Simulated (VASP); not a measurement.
# Si (a cell with a defect): single point with PBE

The system is Si (a cell with a defect).

```
CELL_PARAMETERS angstrom
0.00000 5.43000 5.43000
5.43000 0.00000 5.43000
5.43000 5.43000 0.00000
ATOMIC_POSITIONS crystal
Si 0.07559 0.97544 0.97482
Si 0.12948 0.13193 0.13160
Si 0.99022 0.00496 0.50276
Si 0.12962 0.13198 0.60759
Si 0.99033 0.50316 0.00450
Si 0.12968 0.60818 0.13138
Si 0.99030 0.50320 0.50269
Si 0.10079 0.63362 0.63315
Si 0.50372 0.01867 0.01780
Si 0.69448 0.10245 0.10193
Si 0.50393 0.01835 0.46060
Si 0.61795 0.13521 0.62370
Si 0.50407 0.46118 0.01796
Si 0.61803 0.62456 0.13448
Si 0.47334 0.50968 0.50894
Si 0.61796 0.62440 0.62407
Si 0.48986 0.83751 0.83682
```

```yaml
Program: VASP 6.6.1
Task: single point
Functional: PBE
Potentials_or_basis: VASP PAW PBE potentials, release 64 (Si)
Cutoff: 400 eV
k_mesh: 2 × 2 × 2
Occupations: gaussian, width 0.05 eV
Spin: no spin polarisation
```

```json
{
  "Pressure": "4.4 GPa",
  "Largest force": "0.020 eV/Å",
  "Band gap on the k mesh": "zero (bands 34 and 35 overlap by 0.07 eV)"
}
```

Forces in eV/Å, atoms in the order of the input:
```
Si  -0.006  0.004  0.000
Si   0.001 -0.005  0.003
Si  -0.001  0.007  0.001
Si   0.001 -0.001 -0.001
Si  -0.001  0.002  0.005
Si   0.003  0.004  0.000
Si  -0.002  0.000  0.006
Si   0.003 -0.005 -0.004
Si  -0.004  0.009  0.006
Si   0.010 -0.013 -0.011
Si  -0.003  0.001  0.002
Si   0.000  0.003 -0.010
Si  -0.002 -0.002 -0.002
Si   0.000 -0.009  0.002
Si  -0.001  0.001 -0.001
Si   0.005  0.002  0.004
Si  -0.004  0.002  0.000
```

Stress tensor (GPa, compression positive):
```
 4.35  0.49  0.49
 0.49  4.35 -0.49
 0.49 -0.49  4.35
```

Levels at points of the mesh, in eV from the Fermi level:
| k point | band 30 | band 31 | band 32 | band 33 | band 34 | band 35 | band 36 | band 37 | band 38 | band 39 |
| --- | --- | --- | --- | --- | --- | --- | --- | --- | --- | --- |
| (0.00, 0.00, 0.00) | -1.47 | -1.13 | -0.71 | -0.71 | -0.50 | -0.06 | -0.06 | 0.25 | 0.25 | 0.77 |
| (0.50, 0.00, 0.00) | -1.38 | -1.38 | -1.31 | -1.31 | -0.27 | 0.37 | 0.37 | 1.19 | 1.19 | 1.21 |
| (0.00, 0.50, 0.00) | -1.46 | -1.39 | -1.36 | -0.88 | -0.17 | 0.19 | 0.70 | 0.92 | 1.05 | 1.32 |
| (0.00, 0.00, 0.50) | -1.46 | -1.39 | -1.36 | -0.88 | -0.17 | 0.19 | 0.70 | 0.92 | 1.05 | 1.32 |
| (0.50, 0.50, 0.50) | -1.46 | -1.39 | -1.36 | -0.88 | -0.17 | 0.18 | 0.70 | 0.92 | 1.04 | 1.32 |
| (0.50, 0.50, 0.00) | -1.96 | -1.90 | -1.72 | -0.79 | 0.01 | 0.38 | 1.29 | 1.46 | 1.56 | 1.91 |
| (0.00, 0.50, 0.50) | -1.96 | -1.90 | -1.72 | -0.79 | 0.01 | 0.38 | 1.29 | 1.46 | 1.56 | 1.91 |
| (0.50, 0.00, 0.50) | -1.96 | -1.90 | -1.72 | -0.79 | 0.01 | 0.38 | 1.29 | 1.46 | 1.56 | 1.91 |

It took 90 s on 1 thread of Intel Xeon 8481C, on a shared host, peak memory 0.34 GiB.

Caveat: the k points lie up to 0.50 Å⁻¹ apart.
